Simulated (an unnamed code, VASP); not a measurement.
# Te2Mo: VASP beside the unnamed code

Contents of INCAR:

```
PREC = Accurate
ENCUT = 520
EDIFF = 1E-6
ISMEAR = 0
SIGMA = 0.05
LREAL = False
LASPH = True
NELM = 100
ALGO = Normal
ISIF = 2
LWAVE = False
LCHARG = False
GGA = CA
NBANDS = 20
```

The input KPOINTS:

```
Automatic mesh
0
Gamma
  12 12 2
```

Contents of POSCAR:

```
Te2Mo
1.0
    3.5602328140      0.0000000000      0.0000000000
   -1.7801164070      3.0832520603      0.0000000000
    0.0000000000      0.0000000000     17.5240578200
Te Mo
2 1
Direct
    0.3333333333      0.6666666667      0.8978554500
    0.3333333333      0.6666666667      0.1021445500
   -0.0599391868      0.0486499310      0.0000000000
```

Input for the unnamed code:

```yaml
crystal:
  lattice:
    - [3.560232814, 0.0, 0.0]
    - [-1.780116407, 3.0832520603, 0.0]
    - [0.0, 0.0, 17.52405782]
  atoms:
    - { symbol: Te, position: [0.3333333333, 0.6666666667, 0.89785545] }
    - { symbol: Te, position: [0.3333333333, 0.6666666667, 0.10214455] }
    - { symbol: Mo, position: [-0.0599391868, 0.048649931, 0.0] }
basis:
  ecutwfc: 420
kpoints:
  mp_grid: { grid: [12, 12, 2] }
hamiltonian:
  xc: lda
scf:
  occupations: { method: gaussian, width: 0.05 }
output:
  forces: true
  stress: true
  eigenvalues: true
```

Alike in both runs: task single point; functional LDA; k mesh 12 × 12 × 2; occupations gaussian, width 0.05 eV; no spin polarisation.

```csv
,VASP,unnamed code
version,VASP 6.6.1,unnamed code
potentials or method,"VASP PAW LDA potentials, release 64 (Te, Mo_sv)","scalar-relativistic, plane waves, PAW"
plane-wave cutoff (eV),520,420
valence electrons in the cell,26,46
```

The unnamed code gave:

```
gap on the k mesh at the Fermi level (eV) : 0.73
least direct gap on the mesh (eV)         : 0.84
rms of the force components (eV/Å)        : 1.516
```

Problem. Which values does VASP return?

Solution. gap on the k mesh at the Fermi level (eV): 0.72; least direct gap on the mesh (eV): 0.84; rms of the force components (eV/Å): 1.521.

LDA's correlation is that of Perdew and Zunger in VASP and of Perdew and Wang (1992) in the unnamed code. Atom by atom the forces differ by 0.024 eV/Å (rms over components). VASP's potentials hold 26 valence electrons a cell and the unnamed code's 46, so a difference there can come from the potentials and not from the codes.

Spin-orbit coupling is off throughout.

Cost of the runs:

- unnamed code: 73 s of wall time on 1 thread of an AMD EPYC (Zen 3), started by `dft run input.yaml --threads 1 --pin off --max-ram 2560MiB --backend cpu --events-out ev --progress --plain --runs-dir out`.

Each run was timed once on a shared host, so it is rough. A time includes anything else that the run computed. The unnamed code was a development build.
